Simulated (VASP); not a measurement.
# V (P6_3/mmc) in VASP: electric field gradients with PBE

Aim: the electric field gradients of V with PBE.

Everything below comes from runs of VASP 6.6.1. Logs are shortened: lines on timing, memory, paths and dates and some standing lists are left out, and cuts for length are marked.

### Step 1. The cell of the first run

It takes space group P6_3/mmc (No. 194, hexagonal). Conventional cell: a = 2.638 Å, b = 2.638 Å, c = 4.734 Å, α = 90.00°, β = 90.00°, γ = 120.00°. Within 3.5 Å of V (site symmetry -6m2) lie 12 V at 2.64 to 2.81 Å.

This isn't the form of V at room conditions, which is bcc.

### Step 2. Electric field gradients, PBE, collinear spin, ferromagnetic start (14.27 Å³/atom)

INCAR reads:

```
ALGO     = Normal         # electronic algorithm
EDIFF    = 1E-8           # SCF threshold, eV
ENCUT    = 520            # plane-wave cutoff, eV
GGA      = PE             # functional
ISIF     = 2              # what is computed and relaxed
ISMEAR   = -1             # smearing method
ISPIN    = 2              # spin polarisation
LASPH    = True           # aspherical terms in the spheres
LCHARG   = False          # write CHGCAR
LEFG     = True         
LMAXMIX  = 4              # l up to which the mixer works
LORBIT   = 11             # projections on sites
LREAL    = False          # projectors in reciprocal space
LWAVE    = False          # write WAVECAR
MAGMOM   = 1.5 1.5        # initial moments
NBANDS   = 24             # bands
NELM     = 150            # most SCF steps
PREC     = Accurate       # precision mode
SIGMA    = 0.08           # smearing width, eV
```

KPOINTS reads:

```
k-points
0
Gamma
  18 18 10
```

POSCAR reads:

```
V
1.0
    2.6383902917      0.0000000000      0.0000000000
   -1.3191951459      2.2849130177      0.0000000000
    0.0000000000      0.0000000000      4.7343217736
V
2
Direct
    0.3333333333      0.6666666667      0.2500000000
    0.6666666667      0.3333333333      0.7500000000
```

Potentials or basis: VASP PAW PBE potentials, release 64 (V_sv).

Launch:

```bash
$ cat potpaw_PBE.64/V_sv/POTCAR > POTCAR
$ mpirun -np 1 vasp_std > vasp.out
```

OUTCAR:

```text
EDIFF = 1E-8
   ENCUT = 520
   GGA = PE
   ISIF = 2
   ISMEAR = -1
   ISPIN = 2
   LASPH = True
   LORBIT = 11
   LREAL = False
   NELM = 150
   PREC = Accurate

 ion  position               nearest neighbor table
   1  0.333  0.667  0.250-   2 2.81   2 2.81   2 2.81   2 2.81   2 2.81   2 2.81
   2  0.667  0.333  0.750-   1 2.81   1 2.81   1 2.81   1 2.81   1 2.81   1 2.81

  LATTYP: Found a hexagonal cell.
 ALAT       =     2.6383902917
 C/A-ratio  =     1.7943978146

  Lattice vectors:

 A1 = (   2.6383902917,   0.0000000000,   0.0000000000)
 A2 = (  -1.3191951459,   2.2849130177,   0.0000000000)
 A3 = (   0.0000000000,   0.0000000000,   4.7343217736)

Analysis of symmetry for initial positions (statically):
=====================================================================
 Subroutine PRICEL returns:
 Original cell was already a primitive cell.

 Routine SETGRP: Setting up the symmetry group for a
 hexagonal supercell.

 Subroutine GETGRP returns: Found 24 space group operations
 (whereof 12 operations were pure point group operations)
 out of a pool of 24 trial point group operations.

The static configuration has the point symmetry D_3d.
 The point group associated with its full space group is D_6h.

Analysis of symmetry for dynamics (positions and initial velocities):
=====================================================================
 Subroutine PRICEL returns:
 Original cell was already a primitive cell.

 Routine SETGRP: Setting up the symmetry group for a
 hexagonal supercell.

 Subroutine GETGRP returns: Found 24 space group operations
 (whereof 12 operations were pure point group operations)
 out of a pool of 24 trial point group operations.

The dynamic configuration has the point symmetry D_3d.
 The point group associated with its full space group is D_6h.

Analysis of structural, dynamic, and magnetic symmetry:
=====================================================================
 Subroutine PRICEL returns:
 Original cell was already a primitive cell.

 Routine SETGRP: Setting up the symmetry group for a
 hexagonal supercell.

 Subroutine GETGRP returns: Found 24 space group operations
[... 808 lines left out ...]
     23      22.4023      0.00000
     24      22.4678      0.00000

 [... further k-points ...]

 spin component 2

 k-point     1 :       0.0000    0.0000    0.0000
  band No.  band energies     occupation
      1     -54.7054      1.00000
      2     -54.6061      1.00000
      3     -28.7836      1.00000
      4     -28.1922      1.00000
      5     -28.0915      1.00000
      6     -28.0915      1.00000
[... 637 lines left out ...]
     23      22.4023      0.00000
     24      22.4678      0.00000

 [... further k-points ...]

------------------------ aborting loop because EDIFF is reached ----------------------------------------

  FORCE on cell =-STRESS in cart. coord.  units (eV):
  Direction    XX          YY          ZZ          XY          YZ          ZX
  --------------------------------------------------------------------------------------
  -------------------------------------------------------------------------------------
  Total       -0.8277937     -0.8277937     -0.8154379      0.0000000      0.0000000      0.0000000
  in kB      -46.4693075    -46.4693075    -45.7756994      0.0000000      0.0000000      0.0000000
  external PRESSURE =     -46.2381048 kB  Pullay stress =       0.0000000 kB

 VOLUME and BASIS-vectors are now :
 -----------------------------------------------------------------------------
  energy-cutoff  :      520.00
  volume of cell :       28.54
      direct lattice vectors                 reciprocal lattice vectors
     2.638390292  0.000000000  0.000000000     0.379018981  0.218826711  0.000000000
    -1.319195146  2.284913018  0.000000000     0.000000000  0.437653421  0.000000000
     0.000000000  0.000000000  4.734321774     0.000000000  0.000000000  0.211223497

 POSITION                                       TOTAL-FORCE (eV/Angst)
 -----------------------------------------------------------------------------------
     -0.00000      1.52328      1.18358         0.000000      0.000000      0.000000
      1.31920      0.76164      3.55074        -0.000000     -0.000000      0.000000
 -----------------------------------------------------------------------------------
    total drift:                                0.000000     -0.000000      0.000000

  FREE ENERGIE OF THE ION-ELECTRON SYSTEM (eV)
  ---------------------------------------------------
  free  energy   TOTEN  =       -17.5043226886 eV

  energy  without entropy=      -17.4260349622  energy(sigma->0) =      -17.46517883

 Electric field gradients (V/A^2)
---------------------------------------------------------------------
 ion       V_xx      V_yy      V_zz      V_xy      V_xz      V_yz
---------------------------------------------------------------------
   1       3.107     3.103    -6.210    -0.004    -0.000     0.000
   2       3.107     3.103    -6.210    -0.004     0.000    -0.000
---------------------------------------------------------------------

 Electric field gradients after diagonalization (V/A^2)
 (convention: |V_zz| > |V_xx| > |V_yy|)
----------------------------------------------------------------------
 ion       V_xx      V_yy      V_zz     asymmetry (V_yy - V_xx)/ V_zz
----------------------------------------------------------------------
   1       3.109     3.101    -6.210       0.001
   2       3.109     3.101    -6.210       0.001
----------------------------------------------------------------------

           NMR quadrupolar parameters

 Cq : quadrupolar parameter    Cq=e*Q*V_zz/h
 eta: asymmetry parameters     (V_yy - V_xx)/ V_zz
 Q  : nuclear electric quadrupole moment in mb (millibarn)
----------------------------------------------------------------------
 ion       Cq(MHz)       eta       Q (mb)
----------------------------------------------------------------------
   1      -0.015       0.001       1.000
   2      -0.015       0.001       1.000
----------------------------------------------------------------------

 total charge

# of ion       s       p       d       tot
------------------------------------------
    1        2.335   6.202   3.042  11.578
    2        2.335   6.202   3.042  11.578
--------------------------------------------------
tot          4.669  12.403   6.083  23.156

 magnetization (x)

# of ion       s       p       d       tot
------------------------------------------
    1       -0.000  -0.000  -0.000  -0.000
    2       -0.000  -0.000  -0.000  -0.000
--------------------------------------------------
tot         -0.000  -0.000  -0.000  -0.000
```

OSZICAR:

```text
N       E                     dE             d eps       ncg     rms          rms(c)
DAV:   1     0.315283688715E+03    0.31528E+03   -0.15460E+04 21376   0.124E+03
DAV:   2    -0.111670093715E+02   -0.32645E+03   -0.31713E+03 21776   0.418E+02
DAV:   3    -0.196019313285E+02   -0.84349E+01   -0.84051E+01 25040   0.799E+01
[... 11 lines left out ...]
DAV:  15    -0.175043224192E+02   -0.72751E-06   -0.63773E-08 20536   0.213E-03    0.715E-04
DAV:  16    -0.175043226388E+02   -0.21962E-06   -0.27367E-08 19624   0.127E-03    0.267E-04
DAV:  17    -0.175043226748E+02   -0.36001E-07   -0.36424E-09 11552   0.610E-04    0.816E-05
DAV:  18    -0.175043226861E+02   -0.11250E-07   -0.31248E-10 11088   0.196E-04    0.343E-05
DAV:  19    -0.175043226886E+02   -0.25448E-08   -0.68508E-11 11072   0.924E-05
   1 F= -.17504323E+02 E0= -.17465179E+02  d E =-.782877E-01  mag=     0.0000
```

It took 4.8 min on 1 thread of Intel Xeon 8481C, shared host; peak memory 0.31 GiB.

Results:

```yaml
Free_energy: -17.5043 eV
Pressure: -4.6 GPa
Band_gap_on_the_k_mesh: zero (filled and empty bands overlap)
Net_moment: 0.00 μB per cell
Largest_electric_field_gradient_by_atom: V -6.2 V/Å²
Valence_electrons_inside_the_program's_atomic_spheres: V 11.58
```

Levels at points of the mesh, in eV from the Fermi level:
Spin up:
| k point | band 10 | band 11 | band 12 | band 13 | band 14 | band 15 | band 16 | band 17 |
| --- | --- | --- | --- | --- | --- | --- | --- | --- |
| (0.00, 0.00, 0.00) | -3.35 | -0.49 | -0.19 | 0.31 | 0.31 | 0.63 | 0.63 | 1.72 |
| (0.50, 0.00, 0.00) | -2.78 | -2.58 | -0.30 | -0.27 | 0.30 | 0.56 | 2.86 | 3.33 |
| (0.00, 0.00, 0.50) | -5.03 | -0.94 | -0.94 | 0.34 | 0.34 | 0.34 | 0.34 | 2.39 |
| (0.50, 0.00, 0.50) | -3.14 | -1.70 | -1.70 | 1.52 | 1.52 | 1.57 | 1.57 | 3.39 |
Spin down:
| k point | band 10 | band 11 | band 12 | band 13 | band 14 | band 15 | band 16 | band 17 |
| --- | --- | --- | --- | --- | --- | --- | --- | --- |
| (0.00, 0.00, 0.00) | -3.35 | -0.49 | -0.19 | 0.31 | 0.31 | 0.63 | 0.63 | 1.72 |
| (0.50, 0.00, 0.00) | -2.78 | -2.58 | -0.30 | -0.27 | 0.30 | 0.56 | 2.86 | 3.33 |
| (0.00, 0.00, 0.50) | -5.03 | -0.94 | -0.94 | 0.34 | 0.34 | 0.34 | 0.34 | 2.39 |
| (0.50, 0.00, 0.50) | -3.14 | -1.70 | -1.70 | 1.52 | 1.52 | 1.57 | 1.57 | 3.39 |

Electric field gradients, principal values (V/Å²):
```tsv
atom	least	middle	greatest (by size)
1 V	3.101	3.109	-6.210
2 V	3.101	3.109	-6.210
```

Caveat: the cell stands under tension; the moments typed at the start vanished in this run; without QUAD_EFG the Cq values of the log hold for a quadrupole moment of 1 mb, not for the nuclei.
